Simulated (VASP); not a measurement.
The system is MnH2O2.

```xyz
5
Lattice="3.2500 0.0000 0.0000 -1.6250 2.8146 0.0000 0.0000 0.0000 4.4800" Properties=species:S:1:pos:R:3 pbc="T T T"
Mn    0.0000    0.0000    0.0000
H     0.0000    1.8764    1.9981
H     1.6250    0.9382    2.4819
O     0.0000    1.8764    1.0125
O     1.6250    0.9382    3.4675
```

Base run:

* Program: VASP 6.6.1
* Functional: r2SCAN
* Potentials or basis: VASP PAW PBE potentials, release 64 (Mn_pv, H, O)
* Cutoff: 660 eV
* k mesh: 7 × 7 × 5
* Occupations: fermi-dirac, width 0.1 eV
* Spin: collinear spin, ferromagnetic start
* Starting moments: [5.2, 0.0, 0.0, 0.0, 0.0] μB
* Hubbard terms: Mn d U = 4.0 eV

Its results: band gap on the k mesh 2.01 eV (least direct gap 2.19 eV); pressure 9.0 GPa; net moment 5.00 μB per cell; site moments Mn +4.66; H +0.01; O +0.06 μB; largest force 1.923 eV/Å.

Q: The run is repeated on the same cell with these changes: hubbard terms from Mn d U = 4.0 eV to Mn d U = 8.0 eV. What comes out?

A: Band gap on the k mesh 2.84 eV (least direct gap 3.05 eV); pressure 10.2 GPa; net moment 5.00 μB per cell; site moments Mn +4.75; H +0.01; O +0.03 μB; largest force 2.079 eV/Å.

Caveats: the PAW data sets were made with another functional, which shifts forces and pressure a little; a cell with one magnetic atom can't hold antiferromagnetic order, which such compounds often take; the stress differs along the axes, from 3 to 12 GPa (at least some runs); the stress differs along the axes, from 4 to 13 GPa (at least some runs).

A k mesh can miss the band edges.

Cost: of two timed runs behind this (r2SCAN+U single point; inputs of 5 atoms), the shorter took 4.8 min of wall time and the longer 5.4 min, on one MPI rank of Intel Xeon 8259CL. Launch command: `mpirun -np 1 vasp_std > vasp.out`. The hosts were shared, so the times are rough.
